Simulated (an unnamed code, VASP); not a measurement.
In2O3: VASP beside the unnamed code

INCAR

```
  ALGO = Normal
  EDIFF = 1E-7
  ENCUT = 520
  GGA = PE
  GGA_COMPAT = F
  ISIF = 2
  ISMEAR = -1
  LASPH = T
  LCHARG = T
  LORBIT = 11
  LORBMOM = T
  LREAL = F
  LSORBIT = T
  LVHAR = T
  LWAVE = F
  MAGMOM = 0 0 0 0 0 0 0 0 0 0 0 0 0 0 0
  NBANDS = 59
  NELM = 150
  PREC = Accurate
  SIGMA = 0.02
```

The input KPOINTS:

```
k-points
0
Gamma
  12 12 4
```

Contents of POSCAR:

```
In2O3
1.0
    3.4198147543      0.0000000000      0.0000000000
   -1.7099073772      2.9616464535      0.0000000000
    0.0000000000      0.0000000000      6.0963728731
In O
2 3
Direct
    0.3333333333      0.6666666667      0.2370774608
    0.6666666667      0.3333333333      0.7629225392
    0.0000000000      0.0000000000      0.0000000000
    0.3333333333      0.6666666667      0.6542361063
    0.6666666667      0.3333333333      0.3457638937
```

Input for the unnamed code:

```yaml
crystal:
  lattice:
    - [3.4198147543, 0.0, 0.0]
    - [-1.7099073772, 2.9616464535, 0.0]
    - [0.0, 0.0, 6.0963728731]
  atoms:
    - { symbol: In, position: [0.3333333333, 0.6666666667, 0.2370774608] }
    - { symbol: In, position: [0.6666666667, 0.3333333333, 0.7629225392] }
    - { symbol: O, position: [0.0, 0.0, 0.0] }
    - { symbol: O, position: [0.3333333333, 0.6666666667, 0.6542361063] }
    - { symbol: O, position: [0.6666666667, 0.3333333333, 0.3457638937] }
kpoints:
  mp_grid: { grid: [12, 12, 4] }
  band_path:
    path:
      - [0.0, 0.0, 0.0]
      - [0.5, 0.0, 0.0]
      - [0.3333333333, 0.3333333333, 0.0]
      - [0.0, 0.0, 0.5]
      - [0.5, 0.0, 0.5]
      - [0.3333333333, 0.3333333333, 0.5]
      - [0.0, 0.244792, -0.208333]
    npoints: 1
hamiltonian:
  xc: pbe
scf:
  occupations: { method: fermi_dirac, width: 0.02 }
  n_extra_bands: 10
magnetization:
  noncollinear: true
  spin_orbit: true
output:
  forces: true
  stress: true
  eigenvalues: true
```

Alike in both runs: task single point; functional PBE; k mesh 12 × 12 × 4; occupations fermi-dirac, width 0.02 eV; non-collinear spin, spin-orbit coupling.

```csv
,VASP,unnamed code
version,VASP 6.6.1,unnamed code
potentials or method,"VASP PAW PBE potentials, release 64 (In_d, O)","plane waves, PAW"
plane-wave cutoff (eV),520,420
valence electrons in the cell,44,44
```

|  | VASP | unnamed code | unnamed code less VASP |
| --- | --- | --- | --- |
| pressure (GPa) | 7.1 | 6.5 | -0.52 |
| traceless stress, the component that is largest in VASP (GPa) | -1.28 | -0.94 | +0.344 |
| rms of the force components (eV/Å) | 0.099 | 0.093 | -0.0060 |

Atom by atom the forces differ by 0.007 eV/Å (rms over components).

How long it took:

- unnamed code: 21 s of wall time on 1 NVIDIA H100 GPU, with 2 threads of an AMD EPYC 7R13 (Zen 3).

Each run was timed once on a shared host, so it is rough. A run may also have computed things that aren't shown. The unnamed code was a development build.
